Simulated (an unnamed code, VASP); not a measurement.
## One calculation of YAl3N4, two programs

Contents of INCAR:

```
SYSTEM = YAl3N4
PREC = Accurate ; ENCUT = 600
EDIFF = 1E-6 ; ISMEAR = 0
SIGMA = 0.1 ; LREAL = .False.
LASPH = .True. ; NELM = 100
ALGO = Normal ; ISIF = 3
LWAVE = .False. ; LCHARG = .False.
GGA = PE ; IBRION = 2
NSW = 90 ; EDIFFG = -0.04
```

Contents of KPOINTS:

```
Automatic mesh
0
Gamma
  4 4 6
  0 0 0
```

The input POSCAR:

```
YAl3N4
1.0
    3.4059072300     -4.8166802000      0.0000000000
    3.4059072300      4.8166802000      0.0000000000
    0.0000000000      0.0000000000      3.4059072300
Y Al N
1 3 4
Direct
    0.5000000000      0.5000000000      0.5000000000
    0.0000000000      0.5000000000      0.0000000000
    0.5000000000      0.0000000000      0.0000000000
    0.0000000000      0.0000000000      0.5000000000
    0.7500000000      0.7500000000      0.0000000000
    0.2500000000      0.2500000000      0.0000000000
    0.7500000000      0.2500000000      0.5000000000
    0.2500000000      0.7500000000      0.5000000000
```

Input for the unnamed code:

```yaml
crystal:
  lattice:
    - [3.40590723, -4.8166802, 0.0]
    - [3.40590723, 4.8166802, 0.0]
    - [0.0, 0.0, 3.40590723]
  atoms:
    - { symbol: "Y", position: [0.5, 0.5, 0.5] }
    - { symbol: Al, position: [0.0, 0.5, 0.0] }
    - { symbol: Al, position: [0.5, 0.0, 0.0] }
    - { symbol: Al, position: [0.0, 0.0, 0.5] }
    - { symbol: "N", position: [0.75, 0.75, 0.0] }
    - { symbol: "N", position: [0.25, 0.25, 0.0] }
    - { symbol: "N", position: [0.75, 0.25, 0.5] }
    - { symbol: "N", position: [0.25, 0.75, 0.5] }
basis:
  ecutwfc: 420
kpoints:
  mp_grid: { grid: [4, 4, 6] }
hamiltonian:
  xc: pbe
scf:
  occupations: { method: gaussian, width: 0.1 }
  lower_state_search: "off"
output:
  forces: true
  stress: true
  eigenvalues: true
relax:
  adjacent_minimum: "off"
  f_tol: 0.04
  max_steps: 70
  cell: { stress_tol: 0.4 }
```

Alike in both runs: task relaxation of cell and atoms; functional PBE; k mesh 4 × 4 × 6; occupations gaussian, width 0.1 eV; no spin polarisation.

|  | VASP | unnamed code |
| --- | --- | --- |
| version | VASP 6.6.1 | unnamed code |
| potentials or method | VASP PAW PBE potentials, release 64 (Y_sv, Al, N), cutoff 600 eV | scalar-relativistic, plane waves, PAW |
| valence electrons in the cell | 40 | 40 |

The unnamed code gave:

* gap on the k mesh at the Fermi level, each at its own relaxed structure (eV): 1.75
* relaxed volume (Å³/atom): 10.15
* relaxed cell length with the largest relative difference (Å): 3.083

Q: What did VASP give for the same quantities?

A: gap on the k mesh at the Fermi level, each at its own relaxed structure (eV): 1.75; relaxed volume (Å³/atom): 10.13; relaxed cell length with the largest relative difference (Å): 3.076.

Noted on VASP's run: the volume moved by over 15 %.

Cost of the runs:

- unnamed code: 46 s of wall time on 1 thread of an Intel Xeon Platinum 8259CL (Skylake/Cascade Lake), started by `dft run input.yaml --threads 1 --pin off --max-ram 2560MiB --backend cpu --events-out ev --progress --plain --runs-dir out`.

Each run was timed once on a shared host, so it is rough. The unnamed code's time covers its whole relaxation, of 9 steps. The unnamed code was a development build.
